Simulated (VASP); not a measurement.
Write the native input for VASP 6.6.1 that does the following.

| Item | Value |
| --- | --- |
| Task | relaxation of cell and atoms |
| Functional | PBE |
| Potentials or basis | VASP PAW PBE potentials, release 64 (Si, Sb, Se) |
| Cutoff | 500 eV |
| k mesh | 5 × 5 × 4 |
| Occupations | gaussian, width 0.2 eV |
| Spin | no spin polarisation |
| Dipole correction | no |
| Further INCAR settings | ALGO = Normal; EDIFF = 1e-07; IBRION = 2; EDIFFG = -0.08; NSW = 36; ISIF = 3 |

The structure of SiSbSe lies in POSCAR:

```
SiSbSe
1.0
    4.2974050800      0.0000000000      0.0000000000
   -2.1487025400      3.7216619700      0.0000000000
    0.0000000000      0.0000000000      5.3543932400
Si Sb Se
1 1 1
Direct
    0.0000000000      0.0000000000      0.0000000000
    0.3333333300      0.6666666700      0.5000000000
    0.3333333300      0.6666666700      0.0000000000
```

The cell was generated, and may not be a known phase.

These files were run (other wordings do the same):

INCAR

```
SYSTEM = SiSbSe
PREC = Accurate
ENCUT = 500
EDIFF = 1E-7
ISMEAR = 0
SIGMA = 0.2
LREAL = .FALSE.
LASPH = .TRUE.
NELM = 120
ALGO = Normal
ISIF = 3
LWAVE = .FALSE.
LCHARG = .FALSE.
GGA = PE
IBRION = 2
NSW = 36
EDIFFG = -0.08
GGA_COMPAT = .FALSE.
NELMIN = 4
```

KPOINTS

```
Automatic mesh
0
G
  5 5 4
  0 0 0
```

Potentials or basis: VASP PAW PBE potentials, release 64 (Si, Sb, Se).

The run is started by

```bash
$ cat potpaw_PBE.64/Si/POTCAR potpaw_PBE.64/Sb/POTCAR potpaw_PBE.64/Se/POTCAR > POTCAR
$ mpirun -np 1 vasp_std > vasp.out
```

It gave:

* Relaxed volume: 32.25 Å³/atom
* Relaxed cell: a = 4.409 Å, b = 4.409 Å, c = 5.747 Å, α = 90.00°, β = 90.00°, γ = 120.00°
* Space group after relaxing (to 0.1 Å): P-6m2 (No. 187)
* Energy gained by relaxing: 76.0 meV/atom
* Ionic steps: 3
* Pressure after relaxing: 0.1 GPa
* Band gap on the k mesh: zero (an odd number of electrons rules out a gap without spin polarisation)

Caveat: spin-orbit coupling is left out, which moves the levels of the heavy elements; an odd number of electrons without spin polarisation forces a metal; a magnetic or distorted state may lie lower.

Wall time 41 s on 1 thread of Intel Xeon 8481C, with other jobs on the host, peak memory 0.21 GiB.
